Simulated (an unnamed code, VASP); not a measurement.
## Two plane-wave programs on BeCd2Se3

File INCAR:

```
SYSTEM = BeCd2Se3
ALGO = Normal
EDIFF = 1E-6
EDIFFG = -0.01
ENCUT = 600
GGA = PE
IBRION = 2
ISIF = 3
ISMEAR = 0
LASPH = .TRUE.
LCHARG = .FALSE.
LREAL = .FALSE.
LWAVE = .FALSE.
NELM = 80
NSW = 100
PREC = Accurate
SIGMA = 0.1
```

KPOINTS

```
k-points
0
G
  8 8 6
  0 0 0
```

File POSCAR:

```
BeCd2Se3
1.0
    4.4829214588      0.0000000000      0.0000000000
    0.0000000000      4.4829214588      0.0000000000
    0.0000000000      0.0000000000      6.6645356069
Be Cd Se
1 2 3
Direct
    0.0000000000      0.0000000000      0.6316059329
    0.5000000000      0.5000000000      0.0307375277
    0.5000000000      0.5000000000      0.4467852624
    0.0000000000      0.0000000000      0.3032634551
    0.5000000000      0.0000000000      0.7662019110
    0.0000000000      0.5000000000      0.7662019110
```

Input for the unnamed code:

```yaml
crystal:
  lattice:
    - [4.4829214588, 0.0, 0.0]
    - [0.0, 4.4829214588, 0.0]
    - [0.0, 0.0, 6.6645356069]
  atoms:
    - { symbol: Be, position: [0.0, 0.0, 0.6316059329] }
    - { symbol: Cd, position: [0.5, 0.5, 0.0307375277] }
    - { symbol: Cd, position: [0.5, 0.5, 0.4467852624] }
    - { symbol: Se, position: [0.0, 0.0, 0.3032634551] }
    - { symbol: Se, position: [0.5, 0.0, 0.766201911] }
    - { symbol: Se, position: [0.0, 0.5, 0.766201911] }
basis:
  ecutwfc: 420
kpoints:
  mp_grid: { grid: [8, 8, 6] }
hamiltonian:
  xc: pbe
scf:
  occupations: { method: gaussian, width: 0.1 }
output:
  forces: true
  stress: true
  eigenvalues: true
relax:
  adjacent_minimum: "off"
  f_tol: 0.01
  max_steps: 80
  cell: { stress_tol: 0.05 }
```

Alike in both runs: task relaxation of cell and atoms; functional PBE; k mesh 8 × 8 × 6; occupations gaussian, width 0.1 eV; no spin polarisation.

|  | VASP | unnamed code |
| --- | --- | --- |
| version | VASP 6.6.1 | unnamed code |
| potentials or method | VASP PAW PBE potentials, release 64 (Be, Cd, Se) | scalar-relativistic, plane waves, PAW |
| plane-wave cutoff (eV) | 600 | 420 |
| valence electrons in the cell | 44 | 90 |

```csv
,VASP,unnamed code,unnamed code less VASP
"gap on the k mesh at the Fermi level, each at its own relaxed structure (eV)",none,none,-
relaxed volume (Å³/atom),22.50,22.44,-0.061
relaxed length of the cell vector where the two differ most in proportion (Å),6.746,6.735,-0.0115
```

A gap of «none» marks a metal or a gap that the smearing closes. VASP's potentials hold 44 valence electrons a cell and the unnamed code's 90, so a difference there can come from the potentials and not from the codes.

Run times:

- unnamed code: 100 s of wall time on 1 thread of an Intel Xeon 6975P-C (Granite Rapids), started by `dft run input.yaml --threads 1 --pin off --max-ram 2560MiB --backend cpu --events-out ev --progress --plain --runs-dir out`.

Each time is that of a single run on a shared host, so it is rough. The unnamed code's time covers its whole relaxation, of 6 steps. The unnamed code was a development build. These times show the scale of the cost.
